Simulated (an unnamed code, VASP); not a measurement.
HfO2: VASP beside the unnamed code

```
Hf O
1.0
     3.57682    0.00000    0.00000
     0.00000    3.57682    0.00000
     0.00000    0.00000    5.20267
Hf O
2 4
Direct
  0.50000 0.49922 0.50000
  0.00000 0.00078 0.00000
  0.00000 0.50094 0.69616
  0.50000 0.99906 0.80384
  0.50000 0.02516 0.30384
  0.00000 0.47484 0.19616
```

Change from the starting cell: mode 17 (675.9 1/cm) frozen in, largest displacement +0.090 Å.

Alike in both runs: task single point; functional r2SCAN; k mesh 6 × 6 × 6; occupations gaussian, width 0.05 eV; no spin polarisation.

|  | VASP | unnamed code |
| --- | --- | --- |
| version | VASP 6.6.1 | unnamed code |
| potentials or method | VASP PAW PBE potentials, release 64 (Hf_pv, O) | scalar-relativistic, plane waves, PAW |
| plane-wave cutoff (eV) | 520 | 500 |
| valence electrons in the cell | 44 | 76 |

```tsv
	VASP	unnamed code	unnamed code less VASP
gap on the k mesh at the Fermi level (eV)	5.23	5.26	+0.031
least direct gap on the mesh (eV)	5.31	5.33	+0.025
pressure (GPa)	-2.1	1.4	+3.54
traceless stress, the component that is largest in VASP (GPa)	4.26	4.50	+0.242
rms of the force components (eV/Å)	0.857	0.867	+0.0100
```

VASP's potentials were made for PBE, not for r2SCAN. Atom by atom the forces differ by 0.033 eV/Å (rms over components). The functional is the same, so the differences come from potentials, cutoffs and numerics. VASP's potentials hold 44 valence electrons a cell and the unnamed code's 76, so a difference there can come from the potentials and not from the codes.

Spin-orbit coupling is off throughout.

How long it took:

|  | VASP | unnamed code |
| --- | --- | --- |
| wall time | not given | 14 s |
| run on | 1 core | 2 threads |
| processor | Intel Xeon 8259CL | Intel Xeon Platinum 8375C (Ice Lake) |
| launch command | `mpirun -np 1 vasp_std > vasp.out` | `dft run input.yaml --threads 2 --pin off --max-ram 5120MiB --backend cpu --events-out ev --progress --plain --runs-dir out` |

Each time is that of a single run on a host shared with other jobs, which can slow it. A run may also have computed things that aren't shown. The unnamed code was a development build. These times show the scale of the cost.
